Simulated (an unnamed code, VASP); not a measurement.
## Two plane-wave programs on BaNb

Contents of INCAR:

```
SYSTEM = BaNb
PREC = Accurate ; ENCUT = 520
EDIFF = 1E-6 ; ISMEAR = 0
SIGMA = 0.1 ; LREAL = .FALSE.
LASPH = .TRUE. ; NELM = 100
ALGO = Normal ; ISIF = 2
LWAVE = .FALSE. ; LCHARG = .TRUE.
GGA = PE ; LELF = .TRUE.
LVHAR = .TRUE. ; NBANDS = 18
```

Contents of KPOINTS:

```
Automatic mesh
0
G
  6 6 6
  0 0 0
```

POSCAR

```
BaNb
1.0
    3.8537470945      0.0000000000      0.0000000000
   -1.9268735472      3.3374428836      0.0000000000
    0.0000000000      0.0000000000      3.7587468135
Ba Nb
1 1
Direct
    0.0000000000      0.0000000000      0.0000000000
    0.6666666667      0.3333333333      0.5000000000
```

Input for the unnamed code:

```yaml
crystal:
  lattice:
    - [3.8537470945, 0.0, 0.0]
    - [-1.9268735472, 3.3374428836, 0.0]
    - [0.0, 0.0, 3.7587468135]
  atoms:
    - { symbol: Ba, position: [0.0, 0.0, 0.0] }
    - { symbol: Nb, position: [0.6666666667, 0.3333333333, 0.5] }
basis:
  ecutwfc: 420
kpoints:
  mp_grid: { grid: [6, 6, 6] }
hamiltonian:
  xc: pbe
scf:
  occupations: { method: gaussian, width: 0.1 }
  lower_state_search: "off"
output:
  forces: true
  stress: true
  eigenvalues: true
```

Alike in both runs: task single point; functional PBE; k mesh 6 × 6 × 6; occupations gaussian, width 0.1 eV; no spin polarisation.

|  | VASP | unnamed code |
| --- | --- | --- |
| version | VASP 6.6.1 | unnamed code |
| potentials or method | VASP PAW PBE potentials, release 64 (Ba_sv, Nb_sv) | scalar-relativistic, plane waves, PAW |
| plane-wave cutoff (eV) | 520 | 420 |
| valence electrons in the cell | 23 | 23 |

|  | VASP | unnamed code | unnamed code less VASP |
| --- | --- | --- | --- |
| gap on the k mesh at the Fermi level (eV) | none | none | - |
| pressure (GPa) | 13.1 | 10.2 | -2.92 |
| traceless stress, the component that is largest in VASP (GPa) | 5.77 | 5.16 | -0.617 |

A gap of «none» marks a metal or a gap that the smearing closes.

Spin-orbit coupling is off throughout.

How long it took:

- unnamed code: 3.7 s of wall time on 1 thread of an Intel Xeon Platinum 8259CL (Skylake/Cascade Lake), started by `dft run input.yaml --threads 1 --pin off --max-ram 2560MiB --backend cpu --events-out ev --progress --plain --runs-dir out`.

Each run was timed once on a host shared with other jobs, which can slow it. A time includes anything else that the run computed. The unnamed code was a development build. These times show the scale of the cost.
